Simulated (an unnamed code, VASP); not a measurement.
**TlGa2: VASP beside the unnamed code**

The input INCAR:

```
SYSTEM = TlGa2
ALGO = Fast ; EDIFF = 1E-7
EDIFFG = -0.04 ; ENCUT = 600
GGA = PE ; IBRION = 2
ISIF = 3 ; ISMEAR = 0
LASPH = .TRUE. ; LCHARG = .FALSE.
LREAL = .FALSE. ; LWAVE = .FALSE.
NELM = 100 ; NSW = 90
PREC = Accurate ; SIGMA = 0.1
```

The input KPOINTS:

```
k-points
0
G
  6 6 2
  0 0 0
```

The input POSCAR:

```
TlGa2
1.0
    3.2966723957      0.0000000000      0.0000000000
   -1.6483361978      2.8550020426      0.0000000000
    0.0000000000      0.0000000000     12.8227037546
Tl Ga
2 4
Direct
    0.3333333333      0.6666666667      0.2500000000
    0.6666666667      0.3333333333      0.7500000000
    0.3333333333      0.6666666667      0.6275000000
    0.6666666667      0.3333333333      0.1275000000
    0.3333333333      0.6666666667      0.8725000000
    0.6666666667      0.3333333333      0.3725000000
```

Input for the unnamed code:

```yaml
crystal:
  lattice:
    - [3.2966723957, 0.0, 0.0]
    - [-1.6483361978, 2.8550020426, 0.0]
    - [0.0, 0.0, 12.8227037546]
  atoms:
    - { symbol: Tl, position: [0.3333333333, 0.6666666667, 0.25] }
    - { symbol: Tl, position: [0.6666666667, 0.3333333333, 0.75] }
    - { symbol: Ga, position: [0.3333333333, 0.6666666667, 0.6275] }
    - { symbol: Ga, position: [0.6666666667, 0.3333333333, 0.1275] }
    - { symbol: Ga, position: [0.3333333333, 0.6666666667, 0.8725] }
    - { symbol: Ga, position: [0.6666666667, 0.3333333333, 0.3725] }
basis:
  ecutwfc: 420
kpoints:
  mp_grid: { grid: [6, 6, 2] }
hamiltonian:
  xc: pbe
scf:
  occupations: { method: gaussian, width: 0.1 }
  lower_state_search: "off"
output:
  forces: true
  stress: true
  eigenvalues: true
relax:
  adjacent_minimum: "off"
  f_tol: 0.04
  max_steps: 70
  cell: { stress_tol: 0.4 }
```

Alike in both runs: task relaxation of cell and atoms; functional PBE; k mesh 6 × 6 × 2; occupations gaussian, width 0.1 eV; no spin polarisation.

|  | VASP | unnamed code |
| --- | --- | --- |
| version | VASP 6.6.1 | unnamed code |
| potentials or method | VASP PAW PBE potentials, release 64 (Tl_d, Ga_d), cutoff 600 eV | scalar-relativistic, plane waves, PAW |
| valence electrons in the cell | 78 | 78 |

|  | VASP | unnamed code | unnamed code less VASP |
| --- | --- | --- | --- |
| gap on the k mesh at the Fermi level, each at its own relaxed structure (eV) | none | none | - |
| relaxed volume (Å³/atom) | 23.69 | 24.66 | +0.976 |
| relaxed length of the cell vector where the two differ most in proportion (Å) | 15.765 | 12.938 | -2.8271 |

A gap of «none» marks a metal or a gap that the smearing closes. One of these differences is far larger than is usual between the two programs; its cause wasn't traced.

The k mesh is coarse, so the values compare programs but aren't converged. Spin-orbit coupling is off throughout. Noted on VASP's run: the volume moved by over 15 %.

Cost of the runs:

- unnamed code: 43 s of wall time on 1 thread of an Arm Neoverse V2, started by `dft run input.yaml --threads 1 --pin off --max-ram 2560MiB --backend cpu --events-out ev --progress --plain --runs-dir out`.

Each time is that of a single run on a shared host, so it is rough. The unnamed code's time covers its whole relaxation, of 9 steps. The unnamed code was a development build.
